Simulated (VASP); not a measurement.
# MgSe (Fm-3m) in VASP: settings compared, part 2 of 2

VASP 6.6.1. Earlier steps stand in the parts before.

**4. Single point, PBE**

This run uses another cell than the first one, of 20.25 Å³/atom.

File INCAR:

```
ALGO     = Normal         # electronic algorithm
EDIFF    = 1E-6           # SCF threshold, eV
ENCUT    = 600            # plane-wave cutoff, eV
GGA      = PE             # functional
GGA_COMPAT= False        
ISIF     = 2              # what is computed and relaxed
ISMEAR   = 0              # smearing method
LASPH    = True           # aspherical terms in the spheres
LCHARG   = False          # write CHGCAR
LREAL    = False          # projectors in reciprocal space
LWAVE    = False          # write WAVECAR
NBANDS   = 11             # bands
NELM     = 120            # most SCF steps
PREC     = Accurate       # precision mode
SIGMA    = 0.05           # smearing width, eV
```

File KPOINTS:

```
k-points
0
Gamma
  12 12 12
```

File POSCAR:

```
MgSe
1.0
    0.0000000000      2.7254991651      2.7254991651
    2.7254991651      0.0000000000      2.7254991651
    2.7254991651      2.7254991651      0.0000000000
Mg Se
1 1
Direct
    0.0000000000      0.0000000000      0.0000000000
    0.5000000000      0.5000000000      0.5000000000
```

Potentials or basis: VASP PAW PBE potentials, release 64 (Mg, Se).

Launch:

```console
$ cat potpaw_PBE.64/Mg/POTCAR potpaw_PBE.64/Se/POTCAR > POTCAR
$ mpirun -np 1 vasp_std > vasp.out
```

OUTCAR:

```text
EDIFF = 1E-6
   ENCUT = 600
   GGA = PE
   ISIF = 2
   ISMEAR = 0
   LASPH = True
   LREAL = False
   NELM = 120
   PREC = Accurate

 ion  position               nearest neighbor table
   1  0.000  0.000  0.000-   2 2.73   2 2.73   2 2.73   2 2.73   2 2.73   2 2.73
   2  0.500  0.500  0.500-   1 2.73   1 2.73   1 2.73   1 2.73   1 2.73   1 2.73

  LATTYP: Found a face centered cubic cell.
 ALAT       =     5.4509983302

  Lattice vectors:

 A1 = (   0.0000000000,   2.7254991651,   2.7254991651)
 A2 = (   2.7254991651,   0.0000000000,   2.7254991651)
 A3 = (   2.7254991651,   2.7254991651,   0.0000000000)

Analysis of symmetry for initial positions (statically):
=====================================================================
 Subroutine PRICEL returns:
 Original cell was already a primitive cell.

 Routine SETGRP: Setting up the symmetry group for a
 face centered cubic supercell.

 Subroutine GETGRP returns: Found 48 space group operations
 (whereof 48 operations were pure point group operations)
 out of a pool of 48 trial point group operations.

The static configuration has the point symmetry O_h .

Analysis of symmetry for dynamics (positions and initial velocities):
=====================================================================
 Subroutine PRICEL returns:
 Original cell was already a primitive cell.

 Routine SETGRP: Setting up the symmetry group for a
 face centered cubic supercell.

 Subroutine GETGRP returns: Found 48 space group operations
 (whereof 48 operations were pure point group operations)
 out of a pool of 48 trial point group operations.

The dynamic configuration has the point symmetry O_h .

 Subroutine INISYM returns: Found 48 space group operations
 (whereof 48 operations are pure point group operations),
 and found     1 'primitive' translations

----------------------------------------------------------------------------------------

                                     Primitive cell

  volume of cell :      40.4919

  direct lattice vectors                    reciprocal lattice vectors
     0.000000000  2.725499165  2.725499165    -0.183452634  0.183452634  0.183452634
     2.725499165  0.000000000  2.725499165     0.183452634 -0.183452634  0.183452634
     2.725499165  2.725499165  0.000000000     0.183452634  0.183452634 -0.183452634

  length of vectors
     3.854437884  3.854437884  3.854437884     0.317749282  0.317749282  0.317749282

  position of ions in fractional coordinates (direct lattice)
     0.000000000  0.000000000  0.000000000
     0.500000000  0.500000000  0.500000000

  ion indices of the primitive-cell ions
   primitive index   ion index
                 1           1
                 2           2

----------------------------------------------------------------------------------------

 KPOINTS: k-points

Automatic generation of k-mesh.
 Grid dimensions read from file:
 generate k-points for:   12   12   12

 Generating k-lattice:

  Cartesian coordinates                     Fractional coordinates (reciprocal lattice)
    -0.015287719  0.015287719  0.015287719     0.083333333  0.000000000  0.000000000
     0.015287719 -0.015287719  0.015287719     0.000000000  0.083333333  0.000000000
     0.015287719  0.015287719 -0.015287719     0.000000000  0.000000000  0.083333333

  Length of vectors
     0.026479107  0.026479107  0.026479107

  Shift w.r.t. Gamma in fractional coordinates (k-lattice)
     0.000000000  0.000000000  0.000000000

 Subroutine IBZKPT returns following result:
 ===========================================

 Found     72 irreducible k-points:

 Following reciprocal coordinates:
            Coordinates               Weight
  0.000000  0.000000  0.000000      1.000000
  0.083333  0.000000  0.000000      8.000000
  0.166667  0.000000  0.000000      8.000000
  0.250000  0.000000  0.000000      8.000000
  0.333333  0.000000  0.000000      8.000000
  0.416667  0.000000  0.000000      8.000000
[... 16 lines left out ...]
  0.500000  0.166667  0.000000     24.000000
 -0.416667  0.166667  0.000000     24.000000
 [... further k-points ...]
   k-points           NKPTS =     72   k-points in BZ     NKDIM =     72   number of bands    NBANDS=     11
   number of dos      NEDOS =    301   number of ions     NIONS =      2
   total plane-waves  NPLWV =  32768
   dimension x,y,z NGX =    32 NGY =   32 NGZ =   32
   dimension x,y,z NGXF=    64 NGYF=   64 NGZF=   64
   ions per type =               1   1
   NGX,Y,Z   is equivalent  to a cutoff of  13.80, 13.80, 13.80 a.u.
   NGXF,Y,Z  is equivalent  to a cutoff of  27.60, 27.60, 27.60 a.u.
 SYSTEM =  unknown system
   PREC   = accura    normal or accurate (medium, high low for compatibility)
   ISTART =      0    job   : 0-new  1-cont  2-samecut
   ICHARG =      2    charge: 1-file 2-atom 10-const
   ISPIN  =      1    spin polarized calculation?
   LNONCOLLINEAR =      F non collinear calculations
   LSORBIT =      F    spin-orbit coupling
   LASPH  =      T    aspherical Exc in radial PAW
   ENCUT  =  600.0 eV  44.10 Ry    6.64 a.u.   7.70  7.70  7.70*2*pi/ulx,y,z
   NELM   =    120;   NELMIN=  2; NELMDL= -5     # of ELM steps
   EDIFF  = 0.1E-05   stopping-criterion for ELM
   LREAL  =      F    real-space projection
[... 7 lines left out ...]
   TEBEG  =    0.0;   TEEND  =   0.0 temperature during run
   PSTRESS=    0.0 pullay stress
   NELECT =       8.0000    total number of electrons
   NUPDOWN=      -1.0000    fix difference up-down
   EMIN   =  10.00;   EMAX   =-10.00  energy-range for DOS
   EFERMI =   0.00;   METHOD = LEGACY
   ISMEAR =     0;   SIGMA  =   0.05  broadening in eV -4-tet -1-fermi 0-gaus
   EFERMI_NEDOS =   21; number of points for ismear=-14 and -15
   IALGO  =     38    algorithm
   IMIX   =      4    mixing-type and parameters
     AMIX     =   0.40;   BMIX     =  1.00
     AMIX_MAG =   1.60;   BMIX_MAG =  1.00
  volume/ion in A,a.u.               =      20.25       136.63
  Fermi-wavevector in a.u.,A,eV,Ry     =   0.953488  1.801832 12.369604  0.909140
  Thomas-Fermi vector in A             =   2.082148
   LORBIT       =      0    0 simple, 1 ext, 2 COOP (PROOUT), +10 PAW based schemes
   GGA     = PE    functional components
   LHFCALC =     F    Hartree Fock is set to
   AEXX    =    0.0000 exact exchange contribution
   IVDW    =     0    specifies the selected vdW correction
   LEPSILON=     F    determine dielectric tensor
   LRPA    =     F    only Hartree local field effects (RPA)
 non-spin polarized calculation
 Gauss-broadening in eV      SIGMA  =   0.05
  energy-cutoff  :      600.00
  volume of cell :       40.49
 maximum number of plane-waves:      1369
   NGX = 15   NGY = 15   NGZ = 15

 number of electron       8.0000000 magnetization

 Free energy of the ion-electron system (eV)
  ---------------------------------------------------
  ext. energy  EPLUGINS =         0.00000000
  ---------------------------------------------------
  free energy    TOTEN  =        -7.48405720 eV

  energy without entropy =       -7.48405720  energy(sigma->0) =       -7.48405720

 E-fermi :   3.4374     XC(G=0):  -9.4898

 val. band max:        3.2278350696   @ k =   0.0000   0.0000   0.0000
 cond. band min:       5.0303235115   @ k =   0.5000   0.5000   0.0000
 fundamental gap:      1.8024884420
 Fermi energy:         3.4373969361

 k-point     1 :       0.0000    0.0000    0.0000
  band No.  band energies     occupation
      1      -9.7165      2.00000
      2       3.2278      2.00000
      3       3.2278      2.00000
      4       3.2278      2.00000
      5       5.8253      0.00000
      6      10.6397      0.00000
      7      10.6397      0.00000
      8      10.6397      0.00000
      9      13.1981      0.00000
     10      13.1981      0.00000
     11      14.2066      0.00000
[... 309 lines left out ...]
 k-point    24 :      -0.4167    0.1667    0.0000
  band No.  band energies     occupation
      1      -8.4979      2.00000
      2      -1.3868      2.00000
      3       1.3847      2.00000
      4       2.4054      2.00000
      5       7.7001      0.00000
      6       9.0121      0.00000
      7      10.0727      0.00000
      8      12.8623      0.00000
      9      14.2880      0.00000
     10      15.3110      0.00000
     11      15.5353      0.00000

 [... further k-points ...]

------------------------ aborting loop because EDIFF is reached ----------------------------------------

  FORCE on cell =-STRESS in cart. coord.  units (eV):
  Direction    XX          YY          ZZ          XY          YZ          ZX
  --------------------------------------------------------------------------------------
  -------------------------------------------------------------------------------------
  Total        0.4811248      0.4811248      0.4811248      0.0000000      0.0000000     -0.0000000
  in kB       19.0370719     19.0370719     19.0370719      0.0000000      0.0000000     -0.0000000
  external PRESSURE =      19.0370719 kB  Pullay stress =       0.0000000 kB

 VOLUME and BASIS-vectors are now :
 -----------------------------------------------------------------------------
  energy-cutoff  :      600.00
  volume of cell :       40.49
      direct lattice vectors                 reciprocal lattice vectors
     0.000000000  2.725499165  2.725499165    -0.183452634  0.183452634  0.183452634
     2.725499165  0.000000000  2.725499165     0.183452634 -0.183452634  0.183452634
     2.725499165  2.725499165  0.000000000     0.183452634  0.183452634 -0.183452634

 POSITION                                       TOTAL-FORCE (eV/Angst)
 -----------------------------------------------------------------------------------
      0.00000      0.00000      0.00000        -0.000000      0.000000     -0.000000
      2.72550      2.72550      2.72550         0.000000     -0.000000      0.000000
 -----------------------------------------------------------------------------------
    total drift:                               -0.000000     -0.000000      0.000000

  FREE ENERGIE OF THE ION-ELECTRON SYSTEM (eV)
  ---------------------------------------------------
  free  energy   TOTEN  =        -7.4840572037 eV

  energy  without entropy=       -7.4840572037  energy(sigma->0) =       -7.48405720
```

Run time: 46 s. Hardware: 1 thread of Intel Xeon 8259CL, shared host; peak memory 0.2 GiB.

Results:

* Free energy: -7.4841 eV
* Pressure: 1.9 GPa
* Band gap on the k mesh: 1.80 eV (least direct gap 2.60 eV)

Levels at points of the mesh, in eV from the valence-band top:
```csv
k point,band 1,band 2,band 3,band 4,band 5,band 6,band 7,band 8
"(0.00, 0.00, 0.00)",-12.94,0.00,0.00,0.00,2.60,7.41,7.41,7.41
"(0.50, 0.00, 0.00)",-11.82,-4.95,-0.58,-0.58,3.83,6.10,6.10,8.63
"(0.50, 0.50, 0.00)",-11.50,-4.27,-1.79,-1.79,1.80,3.96,11.75,12.19
```

A k mesh can miss the band edges. As with any semilocal functional, this PBE gap is likely too small.

**5. Summary**

| level | cell | k mesh | cutoff (eV) | gap on the mesh (eV) | pressure (GPa) |
| --- | --- | --- | --- | --- | --- |
| r2SCAN | a = 3.895 Å, angles 60.0°, 2 atoms | 8 × 8 × 8 | 660 | 2.41 | -1.5 |
| r2SCAN | a = 3.920 Å, angles 60.0°, 2 atoms | 8 × 8 × 8 | 660 | 2.37 | -2.7 |
| PBE | a = 3.854 Å, angles 60.0°, 2 atoms | 12 × 12 × 12 | 600 | 1.80 | 1.9 |

Alike in all rows: task single point; potentials or basis VASP PAW PBE potentials, release 64 (Mg, Se); no spin polarisation; smearing gaussian 0.05 eV.

Caveats: the PAW data sets were made with another functional, which shifts forces and pressure a little (at least some runs).

Absolute energies hang on the potentials; compare differences alone.
